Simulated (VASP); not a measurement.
Here is a VASP 6.6.1 calculation.

The input INCAR:

```
PREC = Accurate ; ENCUT = 520
EDIFF = 1E-6 ; ISMEAR = -1
SIGMA = 0.0532 ; LREAL = F
LASPH = T ; NELM = 60
ALGO = Normal ; ISIF = 2
LWAVE = F ; LCHARG = F
GGA = PE ; NBANDS = 56
```

File KPOINTS:

```
regular mesh
0
Gamma
  3 3 5
```

The input POSCAR:

```
Ag6Te2Rh
1.0
    3.8766010000      6.7144660000      0.0000000000
   -3.8766010000      6.7144660000      0.0000000000
    0.0000000000      0.0000000000      3.8554050000
Ag Rh Te
6 1 2
Direct
    0.2420000000      0.7580000000      0.0000000000
    0.7580000000      0.0000000000      0.0000000000
    0.0000000000      0.2420000000      0.0000000000
    0.6068000000      0.3932000000      0.5000000000
    0.3932000000      0.0000000000      0.5000000000
    0.0000000000      0.6068000000      0.5000000000
    0.0000000000      0.0000000000      0.5000000000
    0.3333000000      0.3334000000      0.0000000000
    0.6667000000      0.6666000000      0.0000000000
```

Potentials or basis: VASP PAW PBE potentials, release 64 (Ag, Rh_pv, Te).

Command:

```sh
$ cat potpaw_PBE.64/Ag/POTCAR potpaw_PBE.64/Rh_pv/POTCAR potpaw_PBE.64/Te/POTCAR > POTCAR
$ mpirun -np 1 vasp_std > vasp.out
```

Predict the largest force.

0.343 eV/Å.

Predict the pressure.

-2.7 GPa.

Estimate the band gap on the k mesh.

zero (an odd number of electrons rules out a gap without spin polarisation).

Forces in eV/Å, atoms in the order of the input:
```
Ag   0.328  0.000  0.000
Ag  -0.165 -0.285  0.000
Ag  -0.164  0.285  0.000
Ag   0.343  0.000  0.000
Ag  -0.171 -0.297  0.000
Ag  -0.172  0.297  0.000
Rh   0.000  0.000  0.000
Te   0.001 -0.001  0.000
Te  -0.001  0.001  0.000
```

Caveat: spin-orbit coupling is left out, which moves the levels of the heavy elements.

Cost: the PBE single point behind this (9 atoms in its input) took 2.9 min on one MPI rank of AMD EPYC 7R13 (Zen 3). The host was shared with other jobs, which can slow a run.
